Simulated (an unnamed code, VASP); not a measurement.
Li4NbO4 in VASP and in the unnamed code

```
Li Nb O
1.0
    -3.81195    3.81195    1.63010
     3.81195   -3.81195    1.63010
     3.81195    3.81195   -1.63010
Li Nb O
4 1 4
Direct
  0.30759 0.07764 0.38524
  0.84267 0.33415 0.17683
  0.15733 0.66585 0.82317
  0.66585 0.84267 0.50852
  0.00000 0.00000 0.00000
  0.75893 0.07971 0.83864
  0.92029 0.75893 0.67922
  0.07971 0.24107 0.32078
  0.24107 0.92029 0.16136
```

Alike in both runs: task single point; functional PBEsol; k mesh 10 × 10 × 10; occupations gaussian, width 0.05 eV; no spin polarisation.

|  | VASP | unnamed code |
| --- | --- | --- |
| version | VASP 6.6.1 | unnamed code |
| potentials or method | VASP PAW PBE potentials, release 64 (Li_sv, Nb_sv, O) | scalar-relativistic, plane waves, PAW |
| plane-wave cutoff (eV) | 520 | 420 |
| valence electrons in the cell | 49 | 49 |

```tsv
	VASP	unnamed code	unnamed code less VASP
rms of the force components (eV/Å)	3.950	3.593	-0.3563
```

VASP's potentials were made for PBE, not for PBEsol, and the unnamed code warns of the same on its side. Atom by atom the forces differ by 0.363 eV/Å (rms over components).

Noted on VASP's run: the cutoff is under 1.25 times that of the potentials, so the pressure is a little rough.

Time and hardware:

|  | VASP | unnamed code |
| --- | --- | --- |
| wall time | not given | 20 s |
| run on | 1 core | 4 threads |
| processor | Intel Xeon 6975P-C (Granite Rapids) | Arm Neoverse V2 |
| launch command | `mpirun -np 1 vasp_std > vasp.out` | `dft run input.yaml --threads 4 --pin off --max-ram 8192MiB --backend cpu --events-out ev --progress --plain --runs-dir out` |

Each time is that of a single run on a shared host, so it is rough. A run may also have computed things that aren't shown. The unnamed code was a development build. These times show the scale of the cost.
